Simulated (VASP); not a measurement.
# W (Im-3m) in VASP: single point with LDA

Aim: the single point of W with LDA.

All numbers are computed with VASP 6.6.1; they aren't measurements. Logs are shortened: lines on timing, memory, paths and dates and some standing lists are left out, and cuts for length are marked.

**1. The cell of the first run**

Symmetry: Im-3m, No. 229, cubic system. Conventional cell: a = 3.135 Å, b = 3.135 Å, c = 3.135 Å, α = 90.00°, β = 90.00°, γ = 90.00°. Within 3.6 Å of W (site symmetry m-3m) lie 14 W at 2.71 to 3.13 Å.

**2. Single point, LDA (15.40 Å³/atom)**

File POSCAR:

```
W
1.0
   -1.5674371882      1.5674371882      1.5674371882
    1.5674371882     -1.5674371882      1.5674371882
    1.5674371882      1.5674371882     -1.5674371882
W
1
Direct
    0.0000000000      0.0000000000      0.0000000000
```

File INCAR.step1:

```
SYSTEM = W
PREC = Accurate ; ENCUT = 400
EDIFF = 1E-6 ; ISMEAR = -1
SIGMA = 0.1 ; LREAL = .FALSE.
LASPH = .TRUE. ; NELM = 120
ALGO = Normal ; ISIF = 2
LWAVE = .FALSE. ; LCHARG = .TRUE.
LMAXMIX = 4 ; NBANDS = 13
GGA_COMPAT = .FALSE. ; NEDOS = 2001
LORBIT = 11
```

File KPOINTS.step1:

```
Automatic mesh
0
G
  19 19 19
  0 0 0
```

File INCAR.step2:

```
SYSTEM = W
PREC = Accurate ; ENCUT = 400
EDIFF = 1E-6 ; ISMEAR = -5
SIGMA = 0.1 ; LREAL = .FALSE.
LASPH = .TRUE. ; NELM = 120
ALGO = Normal ; ISIF = 2
LWAVE = .FALSE. ; LCHARG = .FALSE.
LMAXMIX = 4 ; LORBIT = 11
NBANDS = 13 ; NEDOS = 2001
ICHARG = 11 ; GGA_COMPAT = .FALSE.
```

File KPOINTS.step2:

```
Automatic mesh
0
G
  29 29 29
  0 0 0
```

Potentials or basis: VASP PAW LDA potentials, release 64 (W_sv).

Command:

```console
cat potpaw_LDA.64/W_sv/POTCAR > POTCAR
cp INCAR.step1 INCAR
cp KPOINTS.step1 KPOINTS
mpirun -np 1 vasp_std > vasp.out
cp INCAR.step2 INCAR
cp KPOINTS.step2 KPOINTS
mpirun -np 1 vasp_std > vasp.out
```

OUTCAR:

```text
SYSTEM = W
   PREC = Accurate
   ENCUT = 400
   EDIFF = 1E-6
   ISMEAR = -5
   LREAL = .FALSE.
   LASPH = .TRUE.
   NELM = 120
   ISIF = 2
   LORBIT = 11
   ICHARG = 11

 ion  position               nearest neighbor table
   1  0.000  0.000  0.000-

  LATTYP: Found a body centered cubic cell.
 ALAT       =     3.1348743764

  Lattice vectors:

 A1 = (  -1.5674371882,   1.5674371882,   1.5674371882)
 A2 = (   1.5674371882,  -1.5674371882,   1.5674371882)
 A3 = (   1.5674371882,   1.5674371882,  -1.5674371882)

Analysis of symmetry for initial positions (statically):
=====================================================================
 Subroutine PRICEL returns:
 Original cell was already a primitive cell.

 Routine SETGRP: Setting up the symmetry group for a
 body centered cubic supercell.

 Subroutine GETGRP returns: Found 48 space group operations
 (whereof 48 operations were pure point group operations)
 out of a pool of 48 trial point group operations.

The static configuration has the point symmetry O_h .

Analysis of symmetry for dynamics (positions and initial velocities):
=====================================================================
 Subroutine PRICEL returns:
 Original cell was already a primitive cell.

 Routine SETGRP: Setting up the symmetry group for a
 body centered cubic supercell.

 Subroutine GETGRP returns: Found 48 space group operations
 (whereof 48 operations were pure point group operations)
 out of a pool of 48 trial point group operations.

The dynamic configuration has the point symmetry O_h .

 Subroutine INISYM returns: Found 48 space group operations
 (whereof 48 operations are pure point group operations),
 and found     1 'primitive' translations

----------------------------------------------------------------------------------------

                                     Primitive cell

  volume of cell :      15.4039

  direct lattice vectors                    reciprocal lattice vectors
    -1.567437188  1.567437188  1.567437188     0.000000000  0.318992049  0.318992049
     1.567437188 -1.567437188  1.567437188     0.318992049  0.000000000  0.318992049
     1.567437188  1.567437188 -1.567437188     0.318992049  0.318992049  0.000000000

  length of vectors
     2.714880848  2.714880848  2.714880848     0.451122882  0.451122882  0.451122882

  position of ions in fractional coordinates (direct lattice)
     0.000000000  0.000000000  0.000000000

  ion indices of the primitive-cell ions
   primitive index   ion index
                 1           1

----------------------------------------------------------------------------------------

 KPOINTS: Automatic mesh

Automatic generation of k-mesh.
 Grid dimensions read from file:
 generate k-points for:   29   29   29

 Generating k-lattice:

  Cartesian coordinates                     Fractional coordinates (reciprocal lattice)
     0.000000000  0.010999726  0.010999726     0.034482759  0.000000000  0.000000000
     0.010999726  0.000000000  0.010999726     0.000000000  0.034482759  0.000000000
     0.010999726  0.010999726  0.000000000     0.000000000  0.000000000  0.034482759

  Length of vectors
     0.015555961  0.015555961  0.015555961

  Shift w.r.t. Gamma in fractional coordinates (k-lattice)
     0.000000000  0.000000000  0.000000000

 TETIRR: Found  29434 inequivalent tetrahedra from   146334

 Subroutine IBZKPT returns following result:
 ===========================================

 Found    680 irreducible k-points:

 Following reciprocal coordinates:
            Coordinates               Weight
  0.000000  0.000000  0.000000      1.000000
  0.034483  0.000000  0.000000     12.000000
  0.068966  0.000000  0.000000     12.000000
  0.103448  0.000000  0.000000     12.000000
  0.137931  0.000000  0.000000     12.000000
  0.172414  0.000000  0.000000     12.000000
[... 16 lines left out ...]
  0.275862  0.034483  0.000000     48.000000
  0.310345  0.034483 -0.000000     48.000000
 [... further k-points ...]
   k-points           NKPTS =    680   k-points in BZ     NKDIM =    680   number of bands    NBANDS=     13
   number of dos      NEDOS =   2001   number of ions     NIONS =      1
   total plane-waves  NPLWV =   5832
   dimension x,y,z NGX =    18 NGY =   18 NGZ =   18
   dimension x,y,z NGXF=    36 NGYF=   36 NGZF=   36
   ions per type =               1
   NGX,Y,Z   is equivalent  to a cutoff of  11.02, 11.02, 11.02 a.u.
   NGXF,Y,Z  is equivalent  to a cutoff of  22.04, 22.04, 22.04 a.u.
 SYSTEM =  W
   PREC   = accura    normal or accurate (medium, high low for compatibility)
   ISTART =      0    job   : 0-new  1-cont  2-samecut
   ICHARG =     11    charge: 1-file 2-atom 10-const
   ISPIN  =      1    spin polarized calculation?
   LNONCOLLINEAR =      F non collinear calculations
   LSORBIT =      F    spin-orbit coupling
   LASPH  =      T    aspherical Exc in radial PAW
   ENCUT  =  400.0 eV  29.40 Ry    5.42 a.u.   4.43  4.43  4.43*2*pi/ulx,y,z
   NELM   =    120;   NELMIN=  2; NELMDL=  0     # of ELM steps
   EDIFF  = 0.1E-05   stopping-criterion for ELM
   LREAL  =      F    real-space projection
   EDIFFG = 0.1E-04   stopping-criterion for IOM
   NSW    =      0    number of steps for IOM
   IBRION =     -1    ionic relax: 0-MD 1-quasi-New 2-CG
   NFREE  =      0    steps in history (QN), initial steepest desc. (CG)
   ISIF   =      2    stress and relaxation
   ISYM   =      2    0-nonsym 1-usesym 2-fastsym
   POTIM  = 0.5000    time-step for ionic-motion
   TEBEG  =    0.0;   TEEND  =   0.0 temperature during run
   PSTRESS=    0.0 pullay stress
   NELECT =      14.0000    total number of electrons
   NUPDOWN=      -1.0000    fix difference up-down
   EMIN   =  10.00;   EMAX   =-10.00  energy-range for DOS
   EFERMI =   0.00;   METHOD = LEGACY
   ISMEAR =    -5;   SIGMA  =   0.10  broadening in eV -4-tet -1-fermi 0-gaus
   EFERMI_NEDOS =   21; number of points for ismear=-14 and -15
   IALGO  =     38    algorithm
   IMIX   =      4    mixing-type and parameters
     AMIX     =   0.40;   BMIX     =  1.00
     AMIX_MAG =   1.60;   BMIX_MAG =  1.00
  volume/ion in A,a.u.               =      15.40       103.95
  Fermi-wavevector in a.u.,A,eV,Ry     =   1.585772  2.996674 34.214194  2.514672
  Thomas-Fermi vector in A             =   2.685185
   LORBIT       =     11    0 simple, 1 ext, 2 COOP (PROOUT), +10 PAW based schemes
   GGA     = CA    functional components
   LHFCALC =     F    Hartree Fock is set to
   AEXX    =    0.0000 exact exchange contribution
   IVDW    =     0    specifies the selected vdW correction
   LEPSILON=     F    determine dielectric tensor
   LRPA    =     F    only Hartree local field effects (RPA)
 non-spin polarized calculation
 Fermi weights with tetrahedron method with Bloechl corrections
  energy-cutoff  :      400.00
  volume of cell :       15.40
 maximum number of plane-waves:       321
 NGX is ok and might be reduce to    18

 number of electron      14.0000009 magnetization

 Free energy of the ion-electron system (eV)
  ---------------------------------------------------
  ext. energy  EPLUGINS =         0.00000000
  ---------------------------------------------------
  free energy    TOTEN  =       -14.10464893 eV

  energy without entropy =      -14.10464893  energy(sigma->0) =      -14.10464893

 E-fermi :  11.7909     XC(G=0): -13.9907

 val. band max:       11.8254197610   @ k =   0.4138   0.0690  -0.0000
 cond. band min:      11.7594981496   @ k =  -0.4828   0.4828   0.2069
 fundamental gap:     -0.0659216114
 Fermi energy:        11.7909479574

 k-point     1 :       0.0000    0.0000    0.0000
  band No.  band energies     occupation
      1     -61.9695      2.00000
      2     -25.7309      2.00000
      3     -25.7309      2.00000
      4     -25.7309      2.00000
      5       2.0406      2.00000
      6      10.4327      2.00000
      7      10.4327      2.00000
      8      10.4327      2.00000
      9      13.9980      0.00000
     10      13.9980      0.00000
     11      26.3795      0.00000
     12      26.3795      0.00000
     13      26.3795      0.00000

 k-point     2 :       0.0345    0.0000    0.0000
  band No.  band energies     occupation
      1     -61.9676      2.00000
      2     -25.7491      2.00000
      3     -25.7365      2.00000
      4     -25.7309      2.00000
      5       2.1012      2.00000
      6      10.3956      2.00000
      7      10.4256      2.00000
      8      10.4908      2.00000
      9      13.9352      0.00000
     10      13.9982      0.00000
     11      26.4329      0.00000
     12      26.4816      0.00000
     13      26.5344      0.00000

 k-point     3 :       0.0690    0.0000    0.0000
  band No.  band energies     occupation
      1     -61.9623      2.00000
      2     -25.8032      2.00000
      3     -25.7531      2.00000
      4     -25.7312      2.00000
      5       2.2800      2.00000
      6      10.2877      2.00000
      7      10.3996      2.00000
      8      10.6643      2.00000
      9      13.7696      0.00000
     10      13.9996      0.00000
     11      26.5842      0.00000
     12      26.7834      0.00000
     13      26.9722      0.00000
[... 305 lines left out ...]
 k-point    23 :       0.2759    0.0345    0.0000
  band No.  band energies     occupation
      1     -61.8693      2.00000
      2     -26.6730      2.00000
      3     -26.0317      2.00000
      4     -25.7438      2.00000
      5       5.0289      2.00000
      6       8.7718      2.00000
      7       9.8897      2.00000
      8      13.4943      0.00000
      9      14.3678      0.00000
     10      14.3821      0.00000
     11      26.0213      0.00000
     12      27.6538      0.00000
     13      32.3838      0.00000

 k-point    24 :       0.3103    0.0345   -0.0000
  band No.  band energies     occupation
      1     -61.8536      2.00000
      2     -26.8106      2.00000
      3     -26.0788      2.00000
      4     -25.7449      2.00000
      5       5.2659      2.00000
      6       8.5565      2.00000
      7      10.1917      2.00000
      8      13.6819      0.00000
      9      14.4979      0.00000
     10      15.1992      0.00000
     11      25.3562      0.00000
     12      26.6428      0.00000
     13      33.3304      0.00000

 [... further k-points ...]

------------------------ aborting loop because EDIFF is reached ----------------------------------------

  FORCE on cell =-STRESS in cart. coord.  units (eV):
  Direction    XX          YY          ZZ          XY          YZ          ZX
  --------------------------------------------------------------------------------------
  -------------------------------------------------------------------------------------
  Total        0.1844596      0.1844596      0.1844596      0.0000000      0.0000000     -0.0000000
  in kB       19.1858634     19.1858634     19.1858634      0.0000000      0.0000000     -0.0000000
  external PRESSURE =      19.1858634 kB  Pullay stress =       0.0000000 kB

 VOLUME and BASIS-vectors are now :
 -----------------------------------------------------------------------------
  energy-cutoff  :      400.00
  volume of cell :       15.40
      direct lattice vectors                 reciprocal lattice vectors
    -1.567437188  1.567437188  1.567437188     0.000000000  0.318992049  0.318992049
     1.567437188 -1.567437188  1.567437188     0.318992049  0.000000000  0.318992049
     1.567437188  1.567437188 -1.567437188     0.318992049  0.318992049  0.000000000

 POSITION                                       TOTAL-FORCE (eV/Angst)
 -----------------------------------------------------------------------------------
      0.00000      0.00000      0.00000         0.000000     -0.000000      0.000000
 -----------------------------------------------------------------------------------
    total drift:                                0.000000      0.000000      0.000000

  FREE ENERGIE OF THE ION-ELECTRON SYSTEM (eV)
  ---------------------------------------------------
  free  energy   TOTEN  =       -14.1046489283 eV

  energy  without entropy=      -14.1046489283  energy(sigma->0) =      -14.10464893

 total charge

# of ion       s       p       d       tot
------------------------------------------
    1        2.413   6.352   3.429  12.194
```

It used 100 s of CPU time on 1 thread of Intel Xeon 8481C, with other jobs on the host.

Results:

```yaml
Valence_electrons_inside_the_program's_atomic_spheres: W 12.19
```

Caveat: spin-orbit coupling is left out, which moves the levels of the heavy elements.
